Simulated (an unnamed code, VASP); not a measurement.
**One calculation of LaO4, two programs**

Contents of INCAR:

```
SYSTEM = LaO4
ALGO     = Normal         ! electronic algorithm
EDIFF    = 1E-6           ! SCF threshold, eV
ENCUT    = 1340           ! plane-wave cutoff, eV
GGA      = PE             ! functional
GGA_COMPAT= .FALSE.      
ISIF     = 2              ! what is computed and relaxed
ISMEAR   = 0              ! smearing method
LASPH    = .TRUE.         ! aspherical terms in the spheres
LCHARG   = .TRUE.         ! write CHGCAR
LELF     = .TRUE.         ! ELF
LMAXMIX  = 6              ! l up to which the mixer works
LREAL    = .FALSE.        ! projectors in reciprocal space
LVHAR    = .TRUE.       
LWAVE    = .FALSE.        ! write WAVECAR
NBANDS   = 26             ! bands
NELM     = 200            ! most SCF steps
PREC     = Accurate       ! precision mode
SIGMA    = 0.1            ! smearing width, eV
```

KPOINTS

```
k-points
0
G
  4 4 4
  0 0 0
```

The input POSCAR:

```
LaO4
1.0
   -2.6776322200      2.6776322200      2.6776322200
    2.6776322200     -2.6776322200      2.6776322200
    2.6776322200      2.6776322200     -2.6776322200
La O
1 4
Direct
    0.0000000000      0.0000000000      0.0000000000
    0.0000000000      0.6305807800      0.0000000000
    0.3694192200      0.3694192200      0.3694192200
    0.0000000000      0.0000000000      0.6305807800
    0.6305807800      0.0000000000      0.0000000000
```

Input for the unnamed code:

```yaml
crystal:
  lattice:
    - [-2.67763222, 2.67763222, 2.67763222]
    - [2.67763222, -2.67763222, 2.67763222]
    - [2.67763222, 2.67763222, -2.67763222]
  atoms:
    - { symbol: La, position: [0.0, 0.0, 0.0] }
    - { symbol: O, position: [0.0, 0.63058078, 0.0] }
    - { symbol: O, position: [0.36941922, 0.36941922, 0.36941922] }
    - { symbol: O, position: [0.0, 0.0, 0.63058078] }
    - { symbol: O, position: [0.63058078, 0.0, 0.0] }
basis:
  ecutwfc: 420
kpoints:
  mp_grid: { grid: [4, 4, 4] }
hamiltonian:
  xc: pbe
scf:
  occupations: { method: gaussian, width: 0.1 }
  lower_state_search: "off"
output:
  forces: true
  stress: true
  eigenvalues: true
```

Change from the starting cell: species swapped into the GeF4 type (I-43m, No. 217).

Alike in both runs: task single point; functional PBE; k mesh 4 × 4 × 4; occupations gaussian, width 0.1 eV; no spin polarisation.

```csv
,VASP,unnamed code
version,VASP 6.6.1,unnamed code
potentials or method,"VASP PAW PBE potentials, release 64 (La, O_h)","scalar-relativistic, plane waves, PAW"
plane-wave cutoff (eV),1340,420
valence electrons in the cell,35,35
```

|  | VASP | unnamed code | unnamed code less VASP |
| --- | --- | --- | --- |
| gap on the k mesh at the Fermi level (eV) | none | none | - |
| rms of the force components (eV/Å) | 2.714 | 2.622 | -0.0921 |

Atom by atom the forces differ by 0.092 eV/Å (rms over components). A gap of «none» marks a metal or a gap that the smearing closes.

The k mesh is coarse, so the values compare programs but aren't converged. Neither program's run includes spin-orbit coupling.

Time and hardware:

|  | unnamed code | VASP |
| --- | --- | --- |
| wall time | 2.4 s | not given |
| run on | 1 thread | 1 core |
| processor | AMD EPYC 7R43 (Zen 3) | AMD EPYC 9R45 (Zen 5) |
| launch command | `dft run input.yaml --threads 1 --pin off --max-ram 2560MiB --backend cpu --events-out ev --progress --plain --runs-dir out` | `mpirun -np 1 vasp_std > vasp.out` |

Each time is that of a single run on a host shared with other jobs, which can slow it. A run may also have computed things that aren't shown. The unnamed code was a development build.
